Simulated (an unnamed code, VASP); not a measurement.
**Cd: VASP beside the unnamed code**

INCAR

```
SYSTEM = Cd
PREC = Accurate
ENCUT = 520
EDIFF = 1E-8
ISMEAR = -1
SIGMA = 0.05
LREAL = .FALSE.
LASPH = .TRUE.
NELM = 80
ALGO = Normal
ISIF = 2
LWAVE = .FALSE.
LCHARG = .FALSE.
GGA = PE
LEFG = .TRUE.
NBANDS = 19
```

KPOINTS

```
regular mesh
0
G
  14 14 7
  0 0 0
```

The input POSCAR:

```
Cd
1.0
    2.9986007155      0.0000000000      0.0000000000
   -1.4993003577      2.5968643954      0.0000000000
    0.0000000000      0.0000000000      5.6548540644
Cd
2
Direct
    0.3333333333      0.6666666667      0.2500000000
    0.6666666667      0.3333333333      0.7500000000
```

Input for the unnamed code:

```yaml
crystal:
  lattice:
    - [2.9986007155, 0.0, 0.0]
    - [-1.4993003577, 2.5968643954, 0.0]
    - [0.0, 0.0, 5.6548540644]
  atoms:
    - { symbol: Cd, position: [0.3333333333, 0.6666666667, 0.25] }
    - { symbol: Cd, position: [0.6666666667, 0.3333333333, 0.75] }
kpoints:
  mp_grid: { grid: [14, 14, 7] }
scf:
  occupations: { method: fermi_dirac, width: 0.05 }
hamiltonian:
  xc: pbe
  pseudopotentials: { kind: all_electron, datasets: crystal }
output:
  forces: true
  stress: true
  eigenvalues: true
  efg: { contact_densities: true }
```

Change from the starting cell: volume scaled by 1.02, crystal datasets.

Alike in both runs: task electric field gradients; functional PBE; k mesh 14 × 14 × 7; occupations fermi-dirac, width 0.05 eV; no spin polarisation.

|  | VASP | unnamed code |
| --- | --- | --- |
| version | VASP 6.6.1 | unnamed code |
| potentials or method | VASP PAW PBE potentials, release 64 (Cd), cutoff 520 eV | all-electron PAW with datasets made for the crystal, scalar-relativistic |

|  | VASP | unnamed code | unnamed code less VASP |
| --- | --- | --- | --- |
| pressure (GPa) | 2.2 | 1.8 | -0.32 |
| traceless stress, the component that is largest in VASP (GPa) | -0.74 | -0.60 | +0.143 |
| size of Vzz on the site where it differs most (V/Å²) | 78.9 | 74.9 | -3.96 |

The unnamed code ran all-electron here, and VASP with PAW potentials.

Time and hardware:

- unnamed code: 11 s of wall time on 1 thread of an Arm Neoverse V1, started by `dft run input.yaml --threads 1 --pin off --max-ram 3072MiB --backend cpu --events-out ev --progress --plain --runs-dir out`.

Each time is that of a single run on a shared host, so it is rough. A time includes anything else that the run computed. The unnamed code was a development build. These times show the scale of the cost.
